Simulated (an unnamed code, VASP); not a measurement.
# BeS2 in VASP and in the unnamed code

```
Be S
1.0
     4.57000    0.00000    0.00000
     0.00000    4.57000    0.00000
     0.00000    0.00000    4.97000
Be S
2 4
Direct
  0.00000 0.00000 0.00000
  0.50000 0.50000 0.00000
  0.83900 0.33900 0.24300
  0.16100 0.66100 0.24300
  0.33900 0.16100 0.75700
  0.66100 0.83900 0.75700
```

Alike in both runs: task relaxation of cell and atoms; functional PBE; k mesh 4 × 4 × 3; occupations gaussian, width 0.2 eV; no spin polarisation.

|  | VASP | unnamed code |
| --- | --- | --- |
| version | VASP 6.6.1 | unnamed code |
| potentials or method | VASP PAW PBE potentials, release 64 (Be, S) | scalar-relativistic, plane waves, PAW |
| plane-wave cutoff (eV) | 600 | 420 |
| valence electrons in the cell | 28 | 28 |

The unnamed code gave:

```
gap on the k mesh at the Fermi level, each at its own relaxed structure (eV)  : 2.28
relaxed volume (Å³/atom)                                                      : 20.32
relaxed length of the cell vector where the two differ most in proportion (Å) : 5.563
```

**Question.** Estimate VASP's values.

**Answer.** gap on the k mesh at the Fermi level, each at its own relaxed structure (eV): 2.35; relaxed volume (Å³/atom): 20.11; relaxed length of the cell vector where the two differ most in proportion (Å): 5.529.

The k mesh is coarse, so the values compare programs but aren't converged. Noted on VASP's run: the volume moved by over 15 %.

How long it took:

- unnamed code: 13 s of wall time on 1 thread of an Intel Xeon at 2.7 GHz, started by `dft run input.yaml --threads 1 --pin off --max-ram 2560MiB --backend cpu --events-out ev --progress --plain --runs-dir out`.

Each run was timed once on a shared host, so it is rough. The unnamed code's time covers its whole relaxation, of 5 steps. The unnamed code was a development build.
